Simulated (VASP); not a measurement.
# As in VASP: single point with PBE+D3(BJ)

Aim: the single point of As with PBE+D3(BJ).

Everything below comes from runs of VASP 6.6.1. Logs are shortened: lines on timing, memory, paths and dates and some standing lists are left out, and cuts for length are marked.

## Step 1: The cell of the first run

The cell holds a slab with vacuum, 6 atoms: a = 6.185 Å, b = 6.185 Å, c = 30.817 Å, α = 90.00°, β = 90.00°, γ = 120.00°.

## Step 2: Single point, PBE+D3(BJ)

File INCAR:

```
SYSTEM = As
PREC = Accurate
ENCUT = 400
EDIFF = 1E-6
ISMEAR = 0
SIGMA = 0.04
LREAL = .FALSE.
LASPH = .TRUE.
NELM = 120
ALGO = Normal
ISIF = 2
LWAVE = .FALSE.
LCHARG = .FALSE.
LDIPOL = .TRUE.
IDIPOL = 3
DIPOL = 0.5 0.5 0.739
GGA = PE
IVDW = 12
NBANDS = 24
GGA_COMPAT = .FALSE.
NELMDL = -8
```

File KPOINTS:

```
Automatic mesh
0
G
  6 6 1
  0 0 0
```

File POSCAR:

```
As
1.0
   -0.0000000286      6.1849723967      0.0000000000
   -5.3563432029     -3.0924862231      0.0000000000
    0.0000000000      0.0000000000     30.8169940177
As
6
Direct
    0.5000000000      0.0000000000      0.7130936455
    0.1666666667      0.3333333333      0.7122880749
    0.8333333333      0.6666666667      0.7208336653
    0.1843163819      0.6660288166      0.7624235826
    0.8339711834      0.0182875652      0.7624235826
    0.4817124348      0.3156836181      0.7624235826
```

Potentials or basis: VASP PAW PBE potentials, release 64 (As).

Started as:

```console
$ cat potpaw_PBE.64/As/POTCAR > POTCAR
$ mpirun -np 1 vasp_std > vasp.out
```

OUTCAR:

```text
SYSTEM = As
   PREC = Accurate
   ENCUT = 400
   EDIFF = 1E-6
   ISMEAR = 0
   LREAL = .FALSE.
   LASPH = .TRUE.
   NELM = 120
   ISIF = 2
   GGA = PE
   IVDW = 12
   NELMDL = -8
 IVDW          = 12

 ion  position               nearest neighbor table
   1  0.500  0.000  0.713-   6 2.52   4 2.52   5 2.52
   2  0.167  0.333  0.712-   4 2.53   5 2.53   6 2.53
   3  0.833  0.667  0.721-   5 2.52   6 2.52   4 2.52
   4  0.184  0.666  0.762-   1 2.52   3 2.52   2 2.53
   5  0.834  0.018  0.762-   1 2.52   3 2.52   2 2.53
   6  0.482  0.316  0.762-   1 2.52   3 2.52   2 2.53

  LATTYP: Found a hexagonal cell.
 ALAT       =     6.1849723967
 C/A-ratio  =     4.9825596690

  Lattice vectors:

 A1 = (  -0.0000000286,   6.1849723967,   0.0000000000)
 A2 = (  -5.3563432029,  -3.0924862231,   0.0000000000)
 A3 = (   0.0000000000,   0.0000000000,  30.8169940177)

Analysis of symmetry for initial positions (statically):
=====================================================================
 Subroutine PRICEL returns:
 Original cell was already a primitive cell.

 Routine SETGRP: Setting up the symmetry group for a
 hexagonal supercell.

 Subroutine GETGRP returns: Found  3 space group operations
 (whereof  1 operations were pure point group operations)
 out of a pool of 24 trial point group operations.

The static configuration has the point symmetry C_1 .
 The point group associated with its full space group is C_3 .

Analysis of symmetry for dynamics (positions and initial velocities):
=====================================================================
 Subroutine PRICEL returns:
 Original cell was already a primitive cell.

 Routine SETGRP: Setting up the symmetry group for a
 hexagonal supercell.

 Subroutine GETGRP returns: Found  3 space group operations
 (whereof  1 operations were pure point group operations)
 out of a pool of 24 trial point group operations.

The dynamic configuration has the point symmetry C_1 .
 The point group associated with its full space group is C_3 .

 Subroutine INISYM returns: Found  3 space group operations
 (whereof  1 operations are pure point group operations),
 and found     1 'primitive' translations

----------------------------------------------------------------------------------------

                                     Primitive cell

  volume of cell :    1020.9311

  direct lattice vectors                    reciprocal lattice vectors
    -0.000000029  6.184972397  0.000000000    -0.093347268  0.161682209  0.000000000
    -5.356343203 -3.092486223  0.000000000    -0.186694534 -0.000000001  0.000000000
     0.000000000  0.000000000 30.816994018     0.000000000  0.000000000  0.032449628

  length of vectors
     6.184972397  6.184972397 30.816994018     0.186694534  0.186694534  0.032449628

  position of ions in fractional coordinates (direct lattice)
     0.500000000  1.000000000  0.713093646
     0.166666667  0.333333333  0.712288075
     0.833333333  0.666666667  0.720833665
     0.184316382  0.666028817  0.762423583
     0.833971183  0.018287565  0.762423583
     0.481712435  0.315683618  0.762423583

  ion indices of the primitive-cell ions
   primitive index   ion index
                 1           1
                 2           2
                 3           3
                 4           4
                 5           5
                 6           6

----------------------------------------------------------------------------------------

 KPOINTS: Automatic mesh

Automatic generation of k-mesh.
 Grid dimensions read from file:
 generate k-points for:    6    6    1

 Generating k-lattice:

  Cartesian coordinates                     Fractional coordinates (reciprocal lattice)
    -0.015557878  0.026947035  0.000000000     0.166666667 -0.000000000  0.000000000
    -0.031115756 -0.000000000  0.000000000     0.000000000  0.166666667  0.000000000
     0.000000000  0.000000000  0.032449628     0.000000000  0.000000000  1.000000000

  Length of vectors
     0.031115756  0.031115756  0.032449628

  Shift w.r.t. Gamma in fractional coordinates (k-lattice)
     0.000000000  0.000000000  0.000000000

 Subroutine IBZKPT returns following result:
 ===========================================

 Found      8 irreducible k-points:

 Following reciprocal coordinates:
            Coordinates               Weight
  0.000000  0.000000  0.000000      1.000000
  0.166667 -0.000000  0.000000      6.000000
  0.333333 -0.000000  0.000000      6.000000
  0.500000 -0.000000  0.000000      3.000000
  0.166667  0.166667  0.000000      6.000000
  0.333333  0.166667  0.000000      6.000000
 -0.333333  0.500000  0.000000      6.000000
  0.333333  0.333333  0.000000      2.000000
   k-points           NKPTS =      8   k-points in BZ     NKDIM =      8   number of bands    NBANDS=     24
   number of dos      NEDOS =    301   number of ions     NIONS =      6
   total plane-waves  NPLWV = 336000
   dimension x,y,z NGX =    40 NGY =   40 NGZ =  210
   dimension x,y,z NGXF=    80 NGYF=   80 NGZF=  420
   ions per type =               6
   NGX,Y,Z   is equivalent  to a cutoff of  10.75, 10.75, 11.33 a.u.
   NGXF,Y,Z  is equivalent  to a cutoff of  21.50, 21.50, 22.66 a.u.
 SYSTEM =  As
   PREC   = accura    normal or accurate (medium, high low for compatibility)
   ISTART =      0    job   : 0-new  1-cont  2-samecut
   ICHARG =      2    charge: 1-file 2-atom 10-const
   ISPIN  =      1    spin polarized calculation?
   LNONCOLLINEAR =      F non collinear calculations
   LSORBIT =      F    spin-orbit coupling
   LASPH  =      T    aspherical Exc in radial PAW
   ENCUT  =  400.0 eV  29.40 Ry    5.42 a.u.  10.09 10.09 50.25*2*pi/ulx,y,z
   NELM   =    120;   NELMIN=  2; NELMDL= -8     # of ELM steps
   EDIFF  = 0.1E-05   stopping-criterion for ELM
   LREAL  =      F    real-space projection
   EDIFFG = 0.1E-04   stopping-criterion for IOM
   NSW    =      0    number of steps for IOM
   IBRION =     -1    ionic relax: 0-MD 1-quasi-New 2-CG
   NFREE  =      0    steps in history (QN), initial steepest desc. (CG)
   ISIF   =      2    stress and relaxation
   ISYM   =      2    0-nonsym 1-usesym 2-fastsym
   POTIM  = 0.5000    time-step for ionic-motion
   TEBEG  =    0.0;   TEEND  =   0.0 temperature during run
   PSTRESS=    0.0 pullay stress
   NELECT =      30.0000    total number of electrons
   NUPDOWN=      -1.0000    fix difference up-down
   EMIN   =  10.00;   EMAX   =-10.00  energy-range for DOS
   EFERMI =   0.00;   METHOD = LEGACY
   ISMEAR =     0;   SIGMA  =   0.04  broadening in eV -4-tet -1-fermi 0-gaus
   EFERMI_NEDOS =   21; number of points for ismear=-14 and -15
   IALGO  =     38    algorithm
   IMIX   =      4    mixing-type and parameters
     AMIX     =   0.40;   BMIX     =  1.00
     AMIX_MAG =   1.60;   BMIX_MAG =  1.00
  volume/ion in A,a.u.               =     170.16      1148.26
  Fermi-wavevector in a.u.,A,eV,Ry     =   0.505184  0.954660  3.472358  0.255211
  Thomas-Fermi vector in A             =   1.515580
   LORBIT       =      0    0 simple, 1 ext, 2 COOP (PROOUT), +10 PAW based schemes
   GGA     = PE    functional components
   LHFCALC =     F    Hartree Fock is set to
   AEXX    =    0.0000 exact exchange contribution
   IVDW    =    12    specifies the selected vdW correction
   LEPSILON=     F    determine dielectric tensor
   LRPA    =     F    only Hartree local field effects (RPA)
 non-spin polarized calculation
 Gauss-broadening in eV      SIGMA  =   0.04
  energy-cutoff  :      400.00
  volume of cell :     1020.93
 maximum number of plane-waves:     18642
   NGX = 21   NGY = 21   NGZ =101

 dipolmoment           0.000000      0.000000      0.000049 electrons x Angstroem

 number of electron      29.9999999 magnetization

 dipolmoment           0.000000      0.000000     -0.000040 electrons x Angstroem

 Free energy of the ion-electron system (eV)
  ---------------------------------------------------
  ext. energy  EPLUGINS =         0.00000000
  ---------------------------------------------------
  free energy    TOTEN  =       -27.88593570 eV

  energy without entropy =      -27.88593570  energy(sigma->0) =      -27.88593570

 E-fermi :  -3.5629     XC(G=0):  -1.7323

 val. band max:       -3.7402625807   @ k =   0.0000   0.0000   0.0000
 cond. band min:      -2.4581315405   @ k =   0.3333   0.3333   0.0000
 fundamental gap:      1.2821310402
 Fermi energy:        -3.5628856721

 k-point     1 :       0.0000    0.0000    0.0000
  band No.  band energies     occupation
      1     -17.4383      2.00000
      2     -13.8874      2.00000
      3     -13.8434      2.00000
      4     -13.8434      2.00000
      5     -13.8114      2.00000
      6     -11.4260      2.00000
[... 16 lines left out ...]
     23       0.3606      0.00000
     24       0.4909      0.00000

 k-point     2 :       0.1667   -0.0000    0.0000
  band No.  band energies     occupation
      1     -17.3134      2.00000
      2     -14.6718      2.00000
      3     -14.4435      2.00000
      4     -13.3139      2.00000
      5     -13.0653      2.00000
      6     -11.3956      2.00000
[... 16 lines left out ...]
     23       0.2147      0.00000
     24       0.6676      0.00000

 k-point     3 :       0.3333   -0.0000    0.0000
  band No.  band energies     occupation
      1     -16.9442      2.00000
      2     -15.5555      2.00000
      3     -14.8218      2.00000
      4     -13.1030      2.00000
      5     -12.2377      2.00000
      6     -11.3725      2.00000
[... 16 lines left out ...]
     23       0.5736      0.00000
     24       0.7862      0.00000
[... 82 lines left out ...]
 k-point     7 :      -0.3333    0.5000    0.0000
  band No.  band energies     occupation
      1     -16.5862      2.00000
      2     -15.8905      2.00000
      3     -15.3020      2.00000
      4     -12.6412      2.00000
      5     -11.9941      2.00000
      6     -11.4779      2.00000
[... 16 lines left out ...]
     23       0.3263      0.00000
     24       0.6533      0.00000

 k-point     8 :       0.3333    0.3333    0.0000
  band No.  band energies     occupation
      1     -16.0778      2.00000
      2     -16.0514      2.00000
      3     -15.8904      2.00000
      4     -11.9897      2.00000
      5     -11.9510      2.00000
      6     -11.8345      2.00000
[... 16 lines left out ...]
     23       0.6397      0.00000
     24       0.6495      0.00000

------------------------ aborting loop because EDIFF is reached ----------------------------------------

 vacuum level on the upper side and lower side of the slab       (xc-potential included)        -0.005        -0.005

 Edisp (eV)   -1.26506

 E8    (eV) :    -0.5739

  FORCE on cell =-STRESS in cart. coord.  units (eV):
  Direction    XX          YY          ZZ          XY          YZ          ZX
  --------------------------------------------------------------------------------------
  -------------------------------------------------------------------------------------
  Total      -0.88549    -0.88549    -2.79042    -0.00000    -0.00000    -0.00000
  in kB      -1.38963    -1.38963    -4.37910    -0.00000    -0.00000    -0.00000
  external pressure =       -2.39 kB  Pullay stress =        0.00 kB

 VOLUME and BASIS-vectors are now :
 -----------------------------------------------------------------------------
  energy-cutoff  :      400.00
  volume of cell :     1020.93
      direct lattice vectors                 reciprocal lattice vectors
    -0.000000029  6.184972397  0.000000000    -0.093347268  0.161682209  0.000000000
    -5.356343203 -3.092486223  0.000000000    -0.186694534 -0.000000001  0.000000000
     0.000000000  0.000000000 30.816994018     0.000000000  0.000000000  0.032449628

 POSITION                                       TOTAL-FORCE (eV/Angst)
 -----------------------------------------------------------------------------------
     -0.00000      3.09249     21.97540        -0.000000      0.000000      0.712461
     -1.78545     -0.00000     21.95058        -0.000000      0.000000      0.870723
     -3.57090      3.09249     22.21393        -0.000000      0.000000      0.266021
     -3.56748     -0.91969     23.49560         0.037341     -0.141850     -0.616402
     -0.09795      5.10153     23.49560         0.104175      0.103263     -0.616402
     -1.69091      2.00313     23.49560        -0.141516      0.038587     -0.616402
 -----------------------------------------------------------------------------------
    total drift:                                0.000000      0.000000      0.000141

  FREE ENERGIE OF THE ION-ELECTRON SYSTEM (eV)
  ---------------------------------------------------
  free  energy   TOTEN  =       -29.1509933203 eV

  energy  without entropy=      -29.1509933203  energy(sigma->0) =      -29.15099332

 vacuum level on the upper side and lower side of the slab         1.222         1.223
```

It took 5.1 min on 1 thread of Intel Xeon 8481C, shared host; peak memory 0.69 GiB.

What came out:

```yaml
Free_energy: -29.1510 eV
Largest_force: 0.871 eV/Å
Band_gap_on_the_k_mesh: 1.28 eV
Dispersion_energy_per_atom: -0.211 eV
```

Forces in eV/Å, atoms in the order of the input:
```
As   0.000  0.000  0.712
As   0.000  0.000  0.871
As   0.000  0.000  0.266
As   0.037 -0.142 -0.616
As   0.104  0.103 -0.616
As  -0.142  0.039 -0.616
```

Levels at points of the mesh, in eV from the valence-band top:
```tsv
k point	band 12	band 13	band 14	band 15	band 16	band 17	band 18	band 19
(0.00, 0.00, 0.00)	-2.07	-1.05	0.00	0.00	1.53	1.53	1.91	3.32
(0.50, 0.00, 0.00)	-1.98	-1.92	-1.01	-0.64	1.74	2.35	2.42	2.62
```
